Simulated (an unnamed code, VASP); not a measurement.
## C: VASP beside the unnamed code

```
CELL_PARAMETERS angstrom
0.05350 1.81015 1.81015
1.81015 0.05350 1.81015
1.81015 1.81015 0.05350
ATOMIC_POSITIONS crystal
C 0.50000 0.50000 0.50000
C 0.75000 0.75000 0.75000
```

Change from the starting cell: equal xy, yz and zx shear strains of +3 %.

Alike in both runs: task single point; functional PBE; k mesh 20 × 20 × 20; occupations fermi-dirac, width 0.08 eV; no spin polarisation.

|  | VASP | unnamed code |
| --- | --- | --- |
| version | VASP 6.6.1 | unnamed code |
| potentials or method | VASP PAW PBE potentials, release 64 (C), cutoff 520 eV | all-electron LAPW, scalar-relativistic |

|  | VASP | unnamed code | unnamed code less VASP |
| --- | --- | --- | --- |
| gap on the k mesh at the Fermi level (eV) | 4.03 | 4.03 | +0.008 |
| pressure (GPa) | 3.8 | 3.1 | -0.71 |
| traceless stress, the component that is largest in VASP (GPa) | -16.54 | -16.46 | +0.080 |
| rms of the force components (eV/Å) | 0.031 | 0.023 | -0.0077 |

Atom by atom the forces differ by 0.008 eV/Å (rms over components). The unnamed code ran all-electron here, and VASP with PAW potentials.

How long it took:

|  | VASP | unnamed code |
| --- | --- | --- |
| wall time | not given | 27 s |
| run on | 1 core | 1 thread |
| processor | Intel Xeon Platinum 8488C (Sapphire Rapids) | Intel Xeon 6975P-C (Granite Rapids) |
| launch command | `mpirun -np 1 vasp_std > vasp.out` | `dft run input.yaml --threads 1 --pin off --max-ram 3072MiB --backend cpu --events-out ev --progress --plain --runs-dir out` |

Each run was timed once on a shared host, so it is rough. A time includes anything else that the run computed. The unnamed code was a development build.
